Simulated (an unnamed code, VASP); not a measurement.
**One calculation of LuSi2Ge3, two programs**

```
Lu Si Ge
1.0
     5.58319    0.00000    0.00000
    -2.79160    4.83519    0.00000
     0.00000    0.00000    7.46270
Lu Si Ge
1 2 3
Direct
  0.00000 0.00000 0.00000
  0.00000 0.00000 0.64556
  0.00000 0.00000 0.35444
  0.50000 0.00000 0.00000
  0.00000 0.50000 0.00000
  0.50000 0.50000 0.00000
```

Alike in both runs: functional PBE; k mesh 6 × 6 × 2; occupations gaussian, width 0.1 eV; no spin polarisation.

The unnamed code relaxed the structure, and its values are those at the end. VASP's run is a single point on that final structure, the one shown.

```csv
,VASP,unnamed code
version,VASP 6.6.1,unnamed code
potentials or method,"VASP PAW PBE potentials, release 64 (Lu, Si, Ge_d)","scalar-relativistic, plane waves, PAW"
plane-wave cutoff (eV),520,420
valence electrons in the cell,75,75
```

The unnamed code gave:

```
gap on the k mesh at the Fermi level (eV) : none
pressure (GPa)                            : 0.0
rms of the force components (eV/Å)        : 0.003
```

Problem. What did VASP give for the same quantities?

Solution. gap on the k mesh at the Fermi level (eV): none; pressure (GPa): 0.1; rms of the force components (eV/Å): 0.013.

A gap of «none» marks a metal or a gap that the smearing closes.

The k mesh is coarse, so the values compare programs but aren't converged. Spin-orbit coupling is off throughout.

Time and hardware:

|  | unnamed code | VASP |
| --- | --- | --- |
| wall time | 159 s | not given |
| run on | 1 thread | 1 core |
| processor | Arm Neoverse V2 | AMD EPYC 7R43 (Zen 3) |
| launch command | `dft run input.yaml --threads 1 --pin off --max-ram 2560MiB --backend cpu --events-out ev --progress --plain --runs-dir out` | `mpirun -np 1 vasp_std > vasp.out` |

Each time is that of a single run on a host shared with other jobs, which can slow it. The unnamed code's time covers its whole relaxation, of 15 steps. The unnamed code was a development build. These times show the scale of the cost.
